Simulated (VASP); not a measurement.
# ScAl2N3 (Pmmm) in VASP: single point with PBE

Aim: the single point of ScAl2N3 with PBE.

Everything below comes from runs of VASP 6.6.1. Logs are shortened: lines on timing, memory, paths and dates and some standing lists are left out, and cuts for length are marked.

**1. The cell of the first run**

Symmetry: Pmmm, No. 47, orthorhombic system. Conventional cell: a = 3.709 Å, b = 4.816 Å, c = 5.345 Å, α = 90.00°, β = 90.00°, γ = 90.00°. Sc (site symmetry mmm) has 6 Al at 2.67 to 3.60 Å and 12 N at 2.72 to 3.43 Å and 2 Sc at 3.71 Å within 3.8 Å. Within 2.5 Å of Al (site symmetry mmm) lie 2 N at 1.85 Å and 2 Al at 2.41 Å. Within 3.2 Å of Al (site symmetry mmm) lie 2 Al at 2.41 Å and 8 N at 2.96 to 3.04 Å. N (site symmetry 2mm) has 1 N at 1.18 Å within 1.6 Å. Within 2.5 Å of N (site symmetry mmm) lie 2 Al at 1.85 Å.

The cell was generated, and may not be a known phase.

**2. Single point, PBE**

The input, INCAR:

```
PREC = Accurate ; ENCUT = 1330
EDIFF = 1E-6 ; ISMEAR = 0
SIGMA = 0.15 ; LREAL = F
LASPH = T ; NELM = 120
ALGO = Normal ; ISIF = 2
LWAVE = F ; LCHARG = F
GGA = PE ; NBANDS = 25
GGA_COMPAT = F
```

The input, KPOINTS:

```
regular mesh
0
Gamma
  3 3 2
```

The input, POSCAR:

```
ScAl2N3
1.0
    4.8158600791      0.0000000000      0.0000000000
    0.0000000000      3.7085008058      0.0000000000
    0.0000000000      0.0000000000      5.3445484758
Sc Al N
1 2 3
Direct
    0.0000000000      0.0000000000      0.0000000000
    0.0000000000      0.0000000000      0.5000000000
    0.5000000000      0.0000000000      0.5000000000
    0.5000000000      0.3403584174      0.0000000000
    0.5000000000      0.6596415826      0.0000000000
    0.0000000000      0.5000000000      0.5000000000
```

Potentials or basis: VASP PAW PBE potentials, release 64 (Sc_sv, Al, N_h).

Started as:

```sh
cat potpaw_PBE.64/Sc_sv/POTCAR potpaw_PBE.64/Al/POTCAR potpaw_PBE.64/N_h/POTCAR > POTCAR
mpirun -np 1 vasp_std > vasp.out
```

OUTCAR:

```text
PREC = Accurate
   ENCUT = 1330
   EDIFF = 1E-6
   ISMEAR = 0
   LREAL = F
   LASPH = T
   NELM = 120
   ISIF = 2
   GGA = PE

 ion  position               nearest neighbor table
   1  0.000  0.000  0.000-   2 2.67   2 2.67
   2  0.000  0.000  0.500-   6 1.85   6 1.85   3 2.41   3 2.41   1 2.67   1 2.67
   3  0.500  0.000  0.500-   2 2.41   2 2.41
   4  0.500  0.340  0.000-   5 1.18
   5  0.500  0.660  0.000-   4 1.18
   6  0.000  0.500  0.500-   2 1.85   2 1.85

  LATTYP: Found a simple orthorhombic cell.
 ALAT       =     3.7085008058
 B/A-ratio  =     1.2986002515
 C/A-ratio  =     1.4411614708

  Lattice vectors:

 A1 = (   0.0000000000,  -3.7085008058,   0.0000000000)
 A2 = (   4.8158600791,   0.0000000000,   0.0000000000)
 A3 = (   0.0000000000,   0.0000000000,   5.3445484758)

Analysis of symmetry for initial positions (statically):
=====================================================================
 Subroutine PRICEL returns:
 Original cell was already a primitive cell.

 Routine SETGRP: Setting up the symmetry group for a
 simple orthorhombic supercell.

 Subroutine GETGRP returns: Found  8 space group operations
 (whereof  8 operations were pure point group operations)
 out of a pool of  8 trial point group operations.

The static configuration has the point symmetry D_2h.

Analysis of symmetry for dynamics (positions and initial velocities):
=====================================================================
 Subroutine PRICEL returns:
 Original cell was already a primitive cell.

 Routine SETGRP: Setting up the symmetry group for a
 simple orthorhombic supercell.

 Subroutine GETGRP returns: Found  8 space group operations
 (whereof  8 operations were pure point group operations)
 out of a pool of  8 trial point group operations.

The dynamic configuration has the point symmetry D_2h.

 Subroutine INISYM returns: Found  8 space group operations
 (whereof  8 operations are pure point group operations),
 and found     1 'primitive' translations

----------------------------------------------------------------------------------------

                                     Primitive cell

  volume of cell :      95.4516

  direct lattice vectors                    reciprocal lattice vectors
     4.815860079  0.000000000  0.000000000     0.207647229  0.000000000  0.000000000
[... 79 lines left out ...]
   EDIFFG = 0.1E-04   stopping-criterion for IOM
   NSW    =      0    number of steps for IOM
   IBRION =     -1    ionic relax: 0-MD 1-quasi-New 2-CG
   NFREE  =      0    steps in history (QN), initial steepest desc. (CG)
   ISIF   =      2    stress and relaxation
   ISYM   =      2    0-nonsym 1-usesym 2-fastsym
   POTIM  = 0.5000    time-step for ionic-motion
   TEBEG  =    0.0;   TEEND  =   0.0 temperature during run
   PSTRESS=    0.0 pullay stress
   NELECT =      32.0000    total number of electrons
   NUPDOWN=      -1.0000    fix difference up-down
   EMIN   =  10.00;   EMAX   =-10.00  energy-range for DOS
   EFERMI =   0.00;   METHOD = LEGACY
   ISMEAR =     0;   SIGMA  =   0.15  broadening in eV -4-tet -1-fermi 0-gaus
   EFERMI_NEDOS =   21; number of points for ismear=-14 and -15
   IALGO  =     38    algorithm
   IMIX   =      4    mixing-type and parameters
     AMIX     =   0.40;   BMIX     =  1.00
     AMIX_MAG =   1.60;   BMIX_MAG =  1.00
  volume/ion in A,a.u.               =      15.91       107.36
  Fermi-wavevector in a.u.,A,eV,Ry     =   1.137270  2.149129 17.597557  1.293384
  Thomas-Fermi vector in A             =   2.273975
   LORBIT       =      0    0 simple, 1 ext, 2 COOP (PROOUT), +10 PAW based schemes
   GGA     = PE    functional components
   LHFCALC =     F    Hartree Fock is set to
   AEXX    =    0.0000 exact exchange contribution
   IVDW    =     0    specifies the selected vdW correction
   LEPSILON=     F    determine dielectric tensor
   LRPA    =     F    only Hartree local field effects (RPA)
 non-spin polarized calculation
 Gauss-broadening in eV      SIGMA  =   0.15
  energy-cutoff  :     1330.00
  volume of cell :       95.45
 maximum number of plane-waves:     10532
 NGX is ok and might be reduce to    60

 number of electron      32.0000000 magnetization

 Free energy of the ion-electron system (eV)
  ---------------------------------------------------
  ext. energy  EPLUGINS =         0.00000000
  ---------------------------------------------------
  free energy    TOTEN  =       -35.72571812 eV

  energy without entropy =      -35.65153174  energy(sigma->0) =      -35.68862493

 E-fermi :   4.7621     XC(G=0):  -9.6057

 val. band max:        4.6687775773   @ k =   0.3333   0.0000   0.0000
 cond. band min:       4.7703942512   @ k =   0.0000   0.3333   0.5000
 fundamental gap:      0.1016166739
 Fermi energy:         4.7621068977

 k-point     1 :       0.0000    0.0000    0.0000
  band No.  band energies     occupation
      1     -45.5457      2.00000
      2     -24.2156      2.00000
      3     -24.1676      2.00000
      4     -24.1321      2.00000
      5     -17.6026      2.00000
      6      -9.4936      2.00000
[... 213 lines left out ...]
     24       7.5423      0.00000
     25       9.2412      0.00000

------------------------ aborting loop because EDIFF is reached ----------------------------------------

  FORCE on cell =-STRESS in cart. coord.  units (eV):
  Direction    XX          YY          ZZ          XY          YZ          ZX
  --------------------------------------------------------------------------------------
  -------------------------------------------------------------------------------------
  Total       -0.0512168     -0.4077235     -0.0118239      0.0000000      0.0000000      0.0000000
  in kB       -0.8596864     -6.8437334     -0.1984668      0.0000000      0.0000000      0.0000000
  external PRESSURE =      -2.6339622 kB  Pullay stress =       0.0000000 kB

 VOLUME and BASIS-vectors are now :
 -----------------------------------------------------------------------------
  energy-cutoff  :     1330.00
  volume of cell :       95.45
      direct lattice vectors                 reciprocal lattice vectors
     4.815860079  0.000000000  0.000000000     0.207647229  0.000000000  0.000000000
     0.000000000  3.708500806  0.000000000     0.000000000  0.269650744  0.000000000
     0.000000000  0.000000000  5.344548476     0.000000000  0.000000000  0.187106545

 POSITION                                       TOTAL-FORCE (eV/Angst)
 -----------------------------------------------------------------------------------
      0.00000      0.00000      0.00000         0.000000      0.000000      0.000000
      0.00000      0.00000      2.67227         0.000000      0.000000      0.000000
      2.40793      0.00000      2.67227         0.000000      0.000000      0.000000
      2.40793      1.26222      0.00000         0.000000      0.075046      0.000000
      2.40793      2.44628      0.00000         0.000000     -0.075046      0.000000
      0.00000      1.85425      2.67227         0.000000      0.000000      0.000000
 -----------------------------------------------------------------------------------
    total drift:                                0.000000     -0.000000     -0.000000

  FREE ENERGIE OF THE ION-ELECTRON SYSTEM (eV)
  ---------------------------------------------------
  free  energy   TOTEN  =       -35.7257181184 eV

  energy  without entropy=      -35.6515317429  energy(sigma->0) =      -35.68862493
```

OSZICAR:

```text
N       E                     dE             d eps       ncg     rms          rms(c)
DAV:   1     0.395876243113E+03    0.39588E+03   -0.22453E+04   400   0.244E+03
DAV:   2     0.325031350447E+02   -0.36337E+03   -0.34830E+03   408   0.498E+02
DAV:   3    -0.369962418657E+02   -0.69499E+02   -0.63540E+02   644   0.145E+02
DAV:   4    -0.432350579327E+02   -0.62388E+01   -0.60524E+01   640   0.485E+01
DAV:   5    -0.433542074905E+02   -0.11915E+00   -0.11711E+00   488   0.660E+00    0.136E+01
DAV:   6    -0.372203188186E+02    0.61339E+01   -0.30718E+01   648   0.342E+01    0.104E+01
DAV:   7    -0.363508291759E+02    0.86949E+00   -0.73887E+00   655   0.230E+01    0.459E+00
DAV:   8    -0.358802906798E+02    0.47054E+00   -0.10503E+00   536   0.607E+00    0.270E+00
DAV:   9    -0.358873853855E+02   -0.70947E-02   -0.19356E+00   640   0.628E+00    0.311E+00
DAV:  10    -0.357415855109E+02    0.14580E+00   -0.12744E-01   600   0.268E+00    0.114E+00
DAV:  11    -0.357309746874E+02    0.10611E-01   -0.17124E-01   614   0.225E+00    0.589E-01
DAV:  12    -0.357278218914E+02    0.31528E-02   -0.77764E-03   584   0.572E-01    0.411E-01
DAV:  13    -0.357268387856E+02    0.98311E-03   -0.30838E-03   535   0.245E-01    0.248E-01
DAV:  14    -0.357264061009E+02    0.43268E-03   -0.35380E-04   623   0.134E-01    0.186E-01
DAV:  15    -0.357257279733E+02    0.67813E-03   -0.17621E-03   624   0.240E-01    0.362E-02
DAV:  16    -0.357257210785E+02    0.68948E-05   -0.59732E-05   512   0.437E-02    0.172E-02
DAV:  17    -0.357257180659E+02    0.30126E-05   -0.10050E-05   558   0.152E-02    0.421E-03
DAV:  18    -0.357257181184E+02   -0.52437E-07   -0.27325E-06   421   0.763E-03
   1 F= -.35725718E+02 E0= -.35688625E+02  d E =-.741864E-01
```

It took 75 s on 1 thread of AMD EPYC 7R13 (Zen 3), shared host; peak memory 0.43 GiB.

What came out:

* Free energy: -35.7257 eV
* Pressure: -0.3 GPa
* Largest force: 0.075 eV/Å
* Band gap on the k mesh: zero (bands 16 and 17 overlap by 0.35 eV)

Forces on the atoms (eV/Å):
```
Sc   0.000  0.000  0.000
Al   0.000  0.000  0.000
Al   0.000  0.000  0.000
N    0.000  0.075  0.000
N    0.000 -0.075  0.000
N    0.000  0.000  0.000
```

Caveat: the k points lie up to 0.59 Å⁻¹ apart; semilocal functionals underestimate gaps, and a narrow one can read as zero.

The gap in the log of VASP goes by the Fermi energy; the results here count the filled bands.